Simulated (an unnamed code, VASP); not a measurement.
One calculation of W3N2, two programs

File INCAR:

```
SYSTEM = W3N2
  PREC = Accurate
  ENCUT = 600
  EDIFF = 1E-6
  ISMEAR = 0
  SIGMA = 0.1
  LREAL = .FALSE.
  LASPH = .TRUE.
  NELM = 60
  ALGO = Normal
  ISIF = 3
  LWAVE = .FALSE.
  LCHARG = .FALSE.
  GGA = PE
  IBRION = 2
  NSW = 100
  EDIFFG = -0.01
```

Contents of KPOINTS:

```
Automatic mesh
0
G
  12 12 4
  0 0 0
```

File POSCAR:

```
W3N2
1.0
    3.0333373559      0.0000000000      0.0000000000
   -1.5166686779      2.6269472084      0.0000000000
    0.0000000000      0.0000000000      9.8515586174
W N
3 2
Direct
    0.0000000000      0.0000000000      0.0000000000
    0.3333333333      0.6666666667      0.7740782627
    0.6666666667      0.3333333333      0.2259217373
    0.3333333333      0.6666666667      0.3189392705
    0.6666666667      0.3333333333      0.6810607295
```

Input for the unnamed code:

```yaml
crystal:
  lattice:
    - [3.0333373559, 0.0, 0.0]
    - [-1.5166686779, 2.6269472084, 0.0]
    - [0.0, 0.0, 9.8515586174]
  atoms:
    - { symbol: W, position: [0.0, 0.0, 0.0] }
    - { symbol: W, position: [0.3333333333, 0.6666666667, 0.7740782627] }
    - { symbol: W, position: [0.6666666667, 0.3333333333, 0.2259217373] }
    - { symbol: "N", position: [0.3333333333, 0.6666666667, 0.3189392705] }
    - { symbol: "N", position: [0.6666666667, 0.3333333333, 0.6810607295] }
basis:
  ecutwfc: 420
kpoints:
  mp_grid: { grid: [12, 12, 4] }
hamiltonian:
  xc: pbe
scf:
  occupations: { method: gaussian, width: 0.1 }
output:
  forces: true
  stress: true
  eigenvalues: true
  write_density: true
  write_potential: true
  elf: true
  volumetric_format: npy
relax:
  adjacent_minimum: "off"
  f_tol: 0.01
  max_steps: 80
  cell: { stress_tol: 0.05 }
```

Alike in both runs: task relaxation of cell and atoms; functional PBE; k mesh 12 × 12 × 4; occupations gaussian, width 0.1 eV; no spin polarisation.

|  | VASP | unnamed code |
| --- | --- | --- |
| version | VASP 6.6.1 | unnamed code |
| potentials or method | VASP PAW PBE potentials, release 64 (W_sv, N) | scalar-relativistic, plane waves, PAW |
| plane-wave cutoff (eV) | 600 | 420 |
| valence electrons in the cell | 52 | 52 |

|  | VASP | unnamed code | unnamed code less VASP |
| --- | --- | --- | --- |
| gap on the k mesh at the Fermi level, each at its own relaxed structure (eV) | none | none | - |
| relaxed volume (Å³/atom) | 15.76 | 15.88 | +0.127 |
| relaxed length of the cell vector where the two differ most in proportion (Å) | 9.894 | 9.991 | +0.0965 |

A gap of «none» marks a metal or a gap that the smearing closes.

Neither program's run includes spin-orbit coupling.

Cost of the runs:

|  | unnamed code | VASP |
| --- | --- | --- |
| wall time | 128 s | not given |
| run on | 1 thread | 1 core |
| processor | Arm Neoverse N1 | Intel Xeon Platinum 8488C (Sapphire Rapids) |
| launch command | `dft run input.yaml --threads 1 --pin off --max-ram 2560MiB --backend cpu --events-out ev --progress --plain --runs-dir out` | `mpirun -np 1 vasp_std > vasp.out` |

Each time is that of a single run on a host shared with other jobs, which can slow it. The unnamed code's time covers its whole relaxation, of 6 steps. The unnamed code was a development build. These times show the scale of the cost.
